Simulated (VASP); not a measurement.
AgI: single point with LDA

Crystal: AgI.

```
I Ag
1.0
     4.62040    0.00000    0.00000
    -2.31020    4.00138    0.00000
     0.00000    0.00000    7.56980
I Ag
2 2
Direct
  0.33333 0.66667 0.50000
  0.66667 0.33333 0.00000
  0.33333 0.66667 0.13000
  0.66667 0.33333 0.63000
```

```
Program             : VASP 6.6.1
Task                : single point
Functional          : LDA
Potentials or basis : VASP PAW LDA potentials, release 64 (I, Ag)
Cutoff              : 500 eV
k mesh              : 7 × 7 × 4
Occupations         : fermi-dirac, width 0.05 eV
Spin                : no spin polarisation
```

| Item | Value |
| --- | --- |
| Pressure | -2.9 GPa |
| Largest force | 0.070 eV/Å |
| Band gap on the k mesh | 1.12 eV |

Forces in eV/Å, atoms in the order of the input:
```
I    0.000  0.000  0.070
I    0.000  0.000  0.070
Ag   0.000  0.000 -0.070
Ag   0.000  0.000 -0.070
```

Stress tensor (GPa, compression positive):
```
-3.01  0.00  0.00
 0.00 -3.01  0.00
 0.00  0.00 -2.71
```

Levels at points of the mesh, in eV from the valence-band top:
```tsv
k point	band 15	band 16	band 17	band 18	band 19	band 20	band 21	band 22
(0.00, 0.00, 0.00)	-0.73	-0.04	0.00	0.00	1.12	2.52	5.68	5.68
(0.00, 0.00, 0.50)	-0.38	-0.38	-0.38	-0.38	2.48	2.48	5.49	5.49
```

Wall time 110 s on 1 thread of Intel Xeon 8259CL (shared host), peak memory 0.25 GiB.

Caveat: spin-orbit coupling is left out, which moves the levels of the heavy elements.
